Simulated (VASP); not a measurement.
# Be2Se (P-3m1) in VASP: relaxation of cell and atoms with PBE

Aim: the relaxation of cell and atoms of Be2Se with PBE.

All numbers are computed with VASP 6.6.1; they aren't measurements. Logs are shortened: lines on timing, memory, paths and dates and some standing lists are left out, and cuts for length are marked.

## 1. The cell of the first run

The structure is trigonal, space group P-3m1 (No. 164). Conventional cell: a = 3.600 Å, b = 3.600 Å, c = 3.640 Å, α = 90.00°, β = 90.00°, γ = 120.00°. Within 3.1 Å of Be (site symmetry 3m) lie 3 Se at 2.35 Å and 6 Be at 2.54 to 3.01 Å. Se (site symmetry -3m) has 6 Be at 2.35 Å within 3.1 Å.

## 2. Relaxation of cell and atoms, PBE

File INCAR:

```
PREC = Accurate ; ENCUT = 600
EDIFF = 1E-7 ; ISMEAR = 0
SIGMA = 0.2 ; LREAL = F
LASPH = T ; NELM = 120
ALGO = Normal ; ISIF = 3
LWAVE = F ; LCHARG = F
GGA = PE ; IBRION = 2
NSW = 36 ; EDIFFG = -0.08
GGA_COMPAT = F ; NELMIN = 4
```

File KPOINTS:

```
regular mesh
0
Gamma
  6 6 5
```

File POSCAR:

```
Be2Se
1.0
    3.6000000000      0.0000000000      0.0000000000
   -1.8000000000      3.1176914500      0.0000000000
    0.0000000000      0.0000000000      3.6400000000
Be Se
2 1
Direct
    0.3333333300      0.6666666700      0.3000000000
    0.6666666700      0.3333333300      0.7000000000
    0.0000000000      0.0000000000      0.0000000000
```

Potentials or basis: VASP PAW PBE potentials, release 64 (Be, Se).

Command:

```
> cat potpaw_PBE.64/Be/POTCAR potpaw_PBE.64/Se/POTCAR > POTCAR
> mpirun -np 1 vasp_std > vasp.out
```

OUTCAR:

```text
PREC = Accurate
   ENCUT = 600
   EDIFF = 1E-7
   ISMEAR = 0
   LREAL = F
   LASPH = T
   NELM = 120
   ISIF = 3
   GGA = PE
   IBRION = 2
   NSW = 36
   EDIFFG = -0.08
   NELMIN = 4

 ion  position               nearest neighbor table
   1  0.333  0.667  0.300-   3 2.35   3 2.35   3 2.35
   2  0.667  0.333  0.700-   3 2.35   3 2.35   3 2.35
   3  0.000  0.000  0.000-   1 2.35   2 2.35   1 2.35   2 2.35   2 2.35   1 2.35

  LATTYP: Found a hexagonal cell.
 ALAT       =     3.6000000000
 C/A-ratio  =     1.0111111111

  Lattice vectors:

 A1 = (   3.6000000000,   0.0000000000,   0.0000000000)
 A2 = (  -1.8000000000,   3.1176914500,   0.0000000000)
 A3 = (   0.0000000000,   0.0000000000,   3.6400000000)

Analysis of symmetry for initial positions (statically):
=====================================================================
 Subroutine PRICEL returns:
 Original cell was already a primitive cell.

 Routine SETGRP: Setting up the symmetry group for a
 hexagonal supercell.

 Subroutine GETGRP returns: Found 12 space group operations
 (whereof 12 operations were pure point group operations)
 out of a pool of 24 trial point group operations.

The static configuration has the point symmetry D_3d.

Analysis of symmetry for dynamics (positions and initial velocities):
=====================================================================
 Subroutine PRICEL returns:
 Original cell was already a primitive cell.

 Routine SETGRP: Setting up the symmetry group for a
 hexagonal supercell.

 Subroutine GETGRP returns: Found 12 space group operations
 (whereof 12 operations were pure point group operations)
 out of a pool of 24 trial point group operations.

The dynamic configuration has the point symmetry D_3d.

 Subroutine INISYM returns: Found 12 space group operations
 (whereof 12 operations are pure point group operations),
 and found     1 'primitive' translations

----------------------------------------------------------------------------------------

                                     Primitive cell

  volume of cell :      40.8542

  direct lattice vectors                    reciprocal lattice vectors
     3.600000000  0.000000000  0.000000000     0.277777778  0.160375075  0.000000000
    -1.800000000  3.117691450  0.000000000     0.000000000  0.320750150  0.000000000
     0.000000000  0.000000000  3.640000000     0.000000000  0.000000000  0.274725275

  length of vectors
     3.600000000  3.599999997  3.640000000     0.320750150  0.320750150  0.274725275

  position of ions in fractional coordinates (direct lattice)
     0.333333330  0.666666670  0.300000000
     0.666666670  0.333333330  0.700000000
     0.000000000  0.000000000  0.000000000

  ion indices of the primitive-cell ions
   primitive index   ion index
                 1           1
                 2           2
                 3           3

----------------------------------------------------------------------------------------

 KPOINTS: regular mesh

Automatic generation of k-mesh.
 Grid dimensions read from file:
 generate k-points for:    6    6    5

 Generating k-lattice:

  Cartesian coordinates                     Fractional coordinates (reciprocal lattice)
     0.046296296  0.026729179  0.000000000     0.166666667  0.000000000  0.000000000
     0.000000000  0.053458358  0.000000000     0.000000000  0.166666667  0.000000000
     0.000000000  0.000000000  0.054945055     0.000000000  0.000000000  0.200000000

  Length of vectors
     0.053458358  0.053458358  0.054945055

  Shift w.r.t. Gamma in fractional coordinates (k-lattice)
     0.000000000  0.000000000  0.000000000

 Subroutine IBZKPT returns following result:
 ===========================================

 Found     27 irreducible k-points:

 Following reciprocal coordinates:
            Coordinates               Weight
  0.000000  0.000000  0.000000      1.000000
  0.166667  0.000000  0.000000      6.000000
  0.333333  0.000000  0.000000      6.000000
  0.500000  0.000000  0.000000      3.000000
  0.166667  0.166667  0.000000      6.000000
  0.333333  0.166667  0.000000     12.000000
[... 16 lines left out ...]
  0.500000  0.000000  0.400000      6.000000
  0.166667  0.166667  0.400000     12.000000
 [... further k-points ...]
   k-points           NKPTS =     27   k-points in BZ     NKDIM =     27   number of bands    NBANDS=      9
   number of dos      NEDOS =    301   number of ions     NIONS =      3
   total plane-waves  NPLWV =  27000
   dimension x,y,z NGX =    30 NGY =   30 NGZ =   30
   dimension x,y,z NGXF=    60 NGYF=   60 NGZF=   60
   ions per type =               2   1
   NGX,Y,Z   is equivalent  to a cutoff of  13.85, 13.85, 13.70 a.u.
   NGXF,Y,Z  is equivalent  to a cutoff of  27.71, 27.71, 27.40 a.u.
 SYSTEM =  unknown system
   PREC   = accura    normal or accurate (medium, high low for compatibility)
   ISTART =      0    job   : 0-new  1-cont  2-samecut
   ICHARG =      2    charge: 1-file 2-atom 10-const
   ISPIN  =      1    spin polarized calculation?
   LNONCOLLINEAR =      F non collinear calculations
   LSORBIT =      F    spin-orbit coupling
   LASPH  =      T    aspherical Exc in radial PAW
   ENCUT  =  600.0 eV  44.10 Ry    6.64 a.u.   7.19  7.19  7.27*2*pi/ulx,y,z
   NELM   =    120;   NELMIN=  4; NELMDL= -5     # of ELM steps
   EDIFF  = 0.1E-06   stopping-criterion for ELM
   LREAL  =      F    real-space projection
   EDIFFG = -.8E-01   stopping-criterion for IOM
   NSW    =     36    number of steps for IOM
   IBRION =      2    ionic relax: 0-MD 1-quasi-New 2-CG
   NFREE  =      1    steps in history (QN), initial steepest desc. (CG)
   ISIF   =      3    stress and relaxation
   ISYM   =      2    0-nonsym 1-usesym 2-fastsym
   POTIM  = 0.5000    time-step for ionic-motion
   TEBEG  =    0.0;   TEEND  =   0.0 temperature during run
   PSTRESS=    0.0 pullay stress
   NELECT =      10.0000    total number of electrons
   NUPDOWN=      -1.0000    fix difference up-down
   EMIN   =  10.00;   EMAX   =-10.00  energy-range for DOS
   EFERMI =   0.00;   METHOD = LEGACY
   ISMEAR =     0;   SIGMA  =   0.20  broadening in eV -4-tet -1-fermi 0-gaus
   EFERMI_NEDOS =   21; number of points for ismear=-14 and -15
   IALGO  =     38    algorithm
   IMIX   =      4    mixing-type and parameters
     AMIX     =   0.40;   BMIX     =  1.00
     AMIX_MAG =   1.60;   BMIX_MAG =  1.00
  volume/ion in A,a.u.               =      13.62        91.90
  Fermi-wavevector in a.u.,A,eV,Ry     =   1.024069  1.935210 14.268661  1.048717
  Thomas-Fermi vector in A             =   2.157836
   LORBIT       =      0    0 simple, 1 ext, 2 COOP (PROOUT), +10 PAW based schemes
   GGA     = PE    functional components
   LHFCALC =     F    Hartree Fock is set to
   AEXX    =    0.0000 exact exchange contribution
   IVDW    =     0    specifies the selected vdW correction
   LEPSILON=     F    determine dielectric tensor
   LRPA    =     F    only Hartree local field effects (RPA)
 conjugate gradient relaxation of ions
 non-spin polarized calculation
 Gauss-broadening in eV      SIGMA  =   0.20
  energy-cutoff  :      600.00
  volume of cell :       40.85
 maximum number of plane-waves:      1383
 NGX is ok and might be reduce to    30

--------------------------------------- Ionic step        1  -------------------------------------------

 number of electron      10.0000001 magnetization

 Free energy of the ion-electron system (eV)
  ---------------------------------------------------
  ext. energy  EPLUGINS =         0.00000000
  ---------------------------------------------------
  free energy    TOTEN  =        -9.52440721 eV

  energy without entropy =       -9.48945149  energy(sigma->0) =       -9.50692935

------------------------ aborting loop because EDIFF is reached ----------------------------------------

  FORCE on cell =-STRESS in cart. coord.  units (eV):
  Direction    XX          YY          ZZ          XY          YZ          ZX
  --------------------------------------------------------------------------------------
  -------------------------------------------------------------------------------------
  Total       -1.0938975     -1.0938975      3.2916547      0.0000000     -0.0000000      0.0000000
  in kB      -42.8992999    -42.8992998    129.0885823      0.0000000     -0.0000000      0.0000000
  external PRESSURE =      14.4299942 kB  Pullay stress =       0.0000000 kB
[... 244 lines left out ...]
  energy  without entropy=      -10.1073801690  energy(sigma->0) =      -10.11359832

--------------------------------------- Ionic step        8  -------------------------------------------

 number of electron       9.9999999 magnetization

 E-fermi :   5.6272     XC(G=0): -10.0008

 val. band max:        5.3209860954   @ k =   0.5000   0.0000   0.0000
 cond. band min:       5.7138697950   @ k =  -0.1667   0.5000   0.4000
 fundamental gap:      0.3928836997
 Fermi energy:         5.6271624791

 k-point     1 :       0.0000    0.0000    0.0000
  band No.  band energies     occupation
      1     -10.1766      2.00000
      2       0.1363      2.00000
      3       1.4023      2.00000
      4       4.3211      2.00000
      5       4.3211      2.00000
      6       8.8159      0.00000
      7       8.8159      0.00000
      8       9.4007      0.00000
      9      13.8414      0.00000
[... 310 lines left out ...]
  energy  without entropy=      -10.1103697685  energy(sigma->0) =      -10.11652463

--------------------------------------- Ionic step        9  -------------------------------------------

 number of electron       9.9999999 magnetization

 Free energy of the ion-electron system (eV)
  ---------------------------------------------------
  ext. energy  EPLUGINS =         0.00000000
  ---------------------------------------------------
  free energy    TOTEN  =       -10.12339527 eV

  energy without entropy =      -10.11091593  energy(sigma->0) =      -10.11715560

 E-fermi :   5.5224     XC(G=0):  -9.9589

 val. band max:        5.2057194351   @ k =   0.5000   0.0000   0.0000
 cond. band min:       5.6230324261   @ k =  -0.1667   0.5000   0.4000
 fundamental gap:      0.4173129910
 Fermi energy:         5.5223955110

 k-point     1 :       0.0000    0.0000    0.0000
  band No.  band energies     occupation
      1     -10.2047      2.00000
      2       0.0534      2.00000
      3       1.2993      2.00000
      4       4.2411      2.00000
      5       4.2411      2.00000
      6       8.7377      0.00000
      7       8.7377      0.00000
      8       9.2762      0.00000
      9      13.6902      0.00000
[... 306 lines left out ...]
  FREE ENERGIE OF THE ION-ELECTRON SYSTEM (eV)
  ---------------------------------------------------
  free  energy   TOTEN  =       -10.1233952730 eV

  energy  without entropy=      -10.1109159322  energy(sigma->0) =      -10.11715560

 reached required accuracy - stopping structural energy minimisation
```

Run time: 1.7 min. Hardware: 1 thread of Intel Xeon 8481C, shared host; peak memory 0.18 GiB.

What came out:

```
Free energy                           : -10.1234 eV
Relaxed volume                        : 14.03 Å³/atom
Relaxed cell                          : a = 3.369 Å, b = 3.369 Å, c = 4.284 Å, α = 90.00°, β = 90.00°, γ = 120.00°
Space group after relaxing (to 0.1 Å) : P-3m1 (No. 164)
Energy gained by relaxing             : 199.7 meV/atom
Ionic steps                           : 9
Pressure after relaxing               : -0.3 GPa
Largest force after relaxing          : 0.015 eV/Å
Band gap on the k mesh                : zero (bands 5 and 6 overlap by 2.20 eV)
```

Forces on the atoms (eV/Å):
```
Be   0.000  0.000 -0.015
Be   0.000  0.000  0.015
Se   0.000  0.000  0.000
```

Step by step:
| step | energy change (eV) | largest force (eV/Å) | pressure (GPa) | volume (Å³) |
| --- | --- | --- | --- | --- |
| 1 | 0.0000 | 0.8486 | 1.44 | 40.85 |
| 2 | -0.2940 | 0.5128 | -0.05 | 41.52 |
| 3 | -0.5411 | 0.4158 | -1.95 | 42.31 |
| 4 | -0.5426 | 0.4997 | -2.07 | 42.37 |
| 5 | -0.5777 | 0.3929 | 0.90 | 41.05 |
| 6 | -0.5777 | 0.3905 | 0.96 | 41.02 |
| 7 | -0.5954 | 0.1316 | 0.68 | 41.41 |
| 8 | -0.5983 | 0.0217 | 0.56 | 41.64 |
| 9 | -0.5990 | 0.0149 | -0.25 | 42.10 |

Final structure:
```xyz
3
Lattice="3.3686 0.0000 0.0000 -1.6843 2.9173 0.0000 0.0000 0.0000 4.2839" Properties=species:S:1:pos:R:3 pbc="T T T"
Be    0.0000    1.9449    1.3399
Be    1.6843    0.9724    2.9440
Se   -1.6843    2.9173    0.0000
```

Caveat: a cell axis changed by over 15 % at a fixed basis, so the end point is rough.

The gap in the log of VASP goes by the Fermi energy; the results here count the filled bands.